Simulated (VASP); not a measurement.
Here is a VASP 6.6.1 calculation.

Contents of INCAR:

```
SYSTEM = C
  ALGO = Normal
  EDIFF = 1E-8
  ENCUT = 1000
  GGA = CA
  GGA_COMPAT = .False.
  ISIF = 2
  ISMEAR = -1
  LASPH = .True.
  LCHARG = .False.
  LEFG = .True.
  LREAL = .False.
  LWAVE = .False.
  NBANDS = 11
  NELM = 120
  PREC = Accurate
  SIGMA = 0.03
```

The input KPOINTS:

```
k-points
0
Gamma
  16 16 16
  0 0 0
```

POSCAR

```
C
1.0
    0.0000000000      1.7477320000      1.7834000000
    1.7477320000      0.0000000000      1.7834000000
    1.7477320000      1.7477320000      0.0000000000
C
2
Direct
    0.5000000000      0.5000000000      0.5000000000
    0.7500000000      0.7500000000      0.7500000000
```

Potentials or basis: VASP PAW LDA potentials, release 64 (C_h).

Command:

```bash
$ cat potpaw_LDA.64/C_h/POTCAR > POTCAR
$ mpirun -np 1 vasp_std > vasp.out
```

Task: Predict the band gap on the k mesh.

Result: 3.93 eV (least direct gap 5.47 eV).

Task: What does it give for the pressure?

Result: 6.2 GPa.

Stress tensor (GPa, compression positive):
```
12.88  0.00  0.00
 0.00 12.88  0.00
 0.00  0.00 -7.04
```

Caveat: the cell differs from its parent crystal (equal xx and yy strain of -2 %); the stress differs along the axes, from -7 to 13 GPa; without QUAD_EFG the Cq values of the log hold for a quadrupole moment of 1 mb, not for the nuclei. A k mesh can miss the band edges.

Timing: the VASP run behind this (2 atoms in its input) took 2.9 min of wall time on one MPI rank of AMD EPYC 7R43 (Zen 3). The host was shared, so the time is rough.
